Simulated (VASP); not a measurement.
Wanted: the native input for a VASP 6.6.1 run.

```yaml
Task: single point
Functional: LDA
Potentials_or_basis: VASP PAW PBE potentials, release 64 (Lu)
Cutoff: 520 eV
k_mesh: 14 × 14 × 14
Occupations: fermi-dirac, width 0.1 eV
Spin: no spin polarisation
Dipole_correction: no
Further_INCAR_settings: ALGO = Normal; EDIFF = 1e-06; NBANDS = 18
```

The structure of Lu lies in POSCAR:

```
Lu
1.0
   -1.4857850056      1.4857850056      1.4857850056
    1.4857850056     -1.4857850056      1.4857850056
    1.4857850056      1.4857850056     -1.4857850056
Lu
1
Direct
    0.0000000000      0.0000000000      0.0000000000
```

This isn't the form of Lu at room conditions, which is hcp.

One way to write it, as run:

INCAR

```
SYSTEM = Lu
  ALGO = Normal
  EDIFF = 1E-6
  ENCUT = 520
  GGA = CA
  ISIF = 2
  ISMEAR = -1
  LASPH = .TRUE.
  LCHARG = .FALSE.
  LREAL = .FALSE.
  LWAVE = .FALSE.
  NBANDS = 18
  NELM = 80
  PREC = Accurate
  SIGMA = 0.1
```

KPOINTS

```
k-points
0
G
  14 14 14
  0 0 0
```

Potentials or basis: VASP PAW PBE potentials, release 64 (Lu).

The run is started by

```bash
$ cat potpaw_PBE.64/Lu/POTCAR > POTCAR
$ mpirun -np 1 vasp_std > vasp.out
```

Results of the run:

The pressure is 117.5 GPa. The band gap on the k mesh is zero (an odd number of electrons rules out a gap without spin polarisation).

Caveat: the cell stands under pressure; the PAW data sets were made with another functional, which shifts forces and pressure a little; spin-orbit coupling is left out, which moves the levels of the heavy elements.

Run time: 38 s on 1 thread of AMD EPYC 7R43 64-Core Processor (Zen 3) (shared host), peak memory 0.11 GiB.
